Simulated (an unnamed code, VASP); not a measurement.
MgSe: VASP beside the unnamed code

```
Mg Se
1.0
     0.00000    2.96893    2.96893
     2.96893    0.00000    2.96893
     2.96893    2.96893    0.00000
Mg Se
1 1
Direct
  0.00000 0.00000 0.00000
  0.25000 0.25000 0.25000
```

Alike in both runs: task single point; functional PBE; k mesh 4 × 4 × 4; no spin polarisation.

|  | VASP | unnamed code |
| --- | --- | --- |
| version | VASP 6.6.1 | unnamed code |
| potentials or method | VASP PAW PBE potentials, release 64 (Mg, Se), cutoff 600 eV | scalar-relativistic, plane waves, PAW |
| occupations | methfessel-paxton of order 1, width 0.1 eV | methfessel-paxton of order 1 |
| valence electrons in the cell | 8 | 26 |

```tsv
	VASP	unnamed code	unnamed code less VASP
gap on the k mesh at the Fermi level (eV)	2.65	2.66	+0.007
least direct gap on the mesh (eV)	2.65	2.66	+0.007
pressure (GPa)	1.4	1.5	+0.04
```

VASP's potentials hold 8 valence electrons a cell and the unnamed code's 26, so a difference there can come from the potentials and not from the codes.

The k mesh is coarse, so the values compare programs but aren't converged.

Time and hardware:

|  | VASP | unnamed code |
| --- | --- | --- |
| wall time | not given | 2.2 s |
| run on | 1 core | 1 thread |
| processor | AMD EPYC 7R13 (Zen 3) | not recorded |
| launch command | `mpirun -np 1 vasp_std > vasp.out` | `dft run input.yaml --threads 1 --pin off --max-ram 1331MiB --backend cpu --events-out ev --progress --plain --runs-dir out` |

Each run was timed once on a shared host, so it is rough. A run may also have computed things that aren't shown. The unnamed code was a development build. These times show the scale of the cost.
